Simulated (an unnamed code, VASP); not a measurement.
Two plane-wave programs on MnSb

```xyz
2
Lattice="0.0000 2.6522 2.6522 2.6522 0.0000 2.6522 2.6522 2.6522 0.0000" Properties=species:S:1:pos:R:3 pbc="T T T"
Mn    0.0000    0.0000    0.0000
Sb    2.6522    2.6522    2.6522
```

Alike in both runs: task relaxation of cell and atoms; functional PBE; k mesh 11 × 11 × 11; occupations fermi-dirac, width 0.03 eV; collinear spin.

|  | VASP | unnamed code |
| --- | --- | --- |
| version | VASP 6.6.1 | unnamed code |
| potentials or method | VASP PAW PBE potentials, release 64 (Mn_pv, Sb) | PAW with the unnamed code's default frozen-core files, scalar-relativistic |
| plane-wave cutoff (eV) | 600 | 420 |
| valence electrons in the cell | 18 | 30 |

|  | VASP | unnamed code | unnamed code less VASP |
| --- | --- | --- | --- |
| net moment per atom (μB) | 1.89 | 1.89 | +0.002 |
| size of the moment on the site where the two differ most (μB) | 3.72 | 3.76 | +0.039 |
| relaxed volume (Å³/atom) | 21.61 | 21.62 | +0.007 |
| relaxed length of the cell vector where the two differ most in proportion (Å) | 3.939 | 3.940 | +0.0004 |

Site moments also hang on the region over which each program counts them. VASP's potentials hold 18 valence electrons a cell and the unnamed code's 30, so a difference there can come from the potentials and not from the codes.

Neither program's run includes spin-orbit coupling. Noted on VASP's run: the volume moved by over 15 %.
